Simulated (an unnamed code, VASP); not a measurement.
**ZrAl3Si3 in VASP and in the unnamed code**

INCAR

```
PREC     = Accurate       # precision mode
ENCUT    = 500            # plane-wave cutoff, eV
EDIFF    = 1E-7           # SCF threshold, eV
ISMEAR   = 0              # smearing method
SIGMA    = 0.1            # smearing width, eV
LREAL    = F              # projectors in reciprocal space
LASPH    = T              # aspherical terms in the spheres
NELM     = 120            # most SCF steps
ALGO     = Normal         # electronic algorithm
ISIF     = 3              # what is computed and relaxed
LWAVE    = F              # write WAVECAR
LCHARG   = F              # write CHGCAR
GGA      = PE             # functional
IBRION   = 2              # ionic algorithm
NSW      = 100            # ionic steps
EDIFFG   = -0.01          # ionic threshold
GGA_COMPAT= F            
NELMIN   = 4
```

File KPOINTS:

```
Automatic mesh
0
Gamma
  8 8 8
```

File POSCAR:

```
ZrAl3Si3
1.0
    5.2574854485      0.0000000000      0.0000000000
    0.0000000000      5.2574854485      0.0000000000
    0.0000000000      0.0000000000      5.2574854485
Zr Al Si
1 3 3
Direct
    0.0000000000      0.0000000000      0.0000000000
    0.0000000000      0.5000000000      0.5000000000
    0.5000000000      0.0000000000      0.5000000000
    0.5000000000      0.5000000000      0.0000000000
    0.5000000000      0.0000000000      0.0000000000
    0.0000000000      0.5000000000      0.0000000000
    0.0000000000      0.0000000000      0.5000000000
```

Input for the unnamed code:

```yaml
crystal:
  lattice:
    - [5.2574854485, 0.0, 0.0]
    - [0.0, 5.2574854485, 0.0]
    - [0.0, 0.0, 5.2574854485]
  atoms:
    - { symbol: Zr, position: [0.0, 0.0, 0.0] }
    - { symbol: Al, position: [0.0, 0.5, 0.5] }
    - { symbol: Al, position: [0.5, 0.0, 0.5] }
    - { symbol: Al, position: [0.5, 0.5, 0.0] }
    - { symbol: Si, position: [0.5, 0.0, 0.0] }
    - { symbol: Si, position: [0.0, 0.5, 0.0] }
    - { symbol: Si, position: [0.0, 0.0, 0.5] }
basis:
  ecutwfc: 420
kpoints:
  mp_grid: { grid: [8, 8, 8] }
hamiltonian:
  xc: pbe
scf:
  occupations: { method: gaussian, width: 0.1 }
output:
  forces: true
  stress: true
  eigenvalues: true
relax:
  adjacent_minimum: "off"
  f_tol: 0.01
  max_steps: 80
  cell: { stress_tol: 0.05 }
```

Alike in both runs: task relaxation of cell and atoms; functional PBE; k mesh 8 × 8 × 8; occupations gaussian, width 0.1 eV; no spin polarisation.

```csv
,VASP,unnamed code
version,VASP 6.6.1,unnamed code
potentials or method,"VASP PAW PBE potentials, release 64 (Zr_sv, Al, Si), cutoff 500 eV","scalar-relativistic, plane waves, PAW"
valence electrons in the cell,33,33
```

|  | VASP | unnamed code | unnamed code less VASP |
| --- | --- | --- | --- |
| gap on the k mesh at the Fermi level, each at its own relaxed structure (eV) | none | none | - |
| relaxed volume (Å³/atom) | 20.90 | 20.90 | +0.001 |
| relaxed length of the cell vector where the two differ most in proportion (Å) | 5.269 | 5.269 | +0.0001 |

A gap of «none» marks a metal or a gap that the smearing closes.

Run times:

|  | VASP | unnamed code |
| --- | --- | --- |
| wall time | not given | 32 s |
| run on | 1 core | 1 thread |
| processor | Intel Xeon Platinum 8259CL (Skylake/Cascade Lake) | Arm Neoverse V1 |
| launch command | `mpirun -np 1 vasp_std > vasp.out` | `dft run input.yaml --threads 1 --pin off --max-ram 2560MiB --backend cpu --events-out ev --progress --plain --runs-dir out` |

Each time is that of a single run on a host shared with other jobs, which can slow it. The unnamed code's time covers its whole relaxation, of 4 steps. The unnamed code was a development build. These times show the scale of the cost.
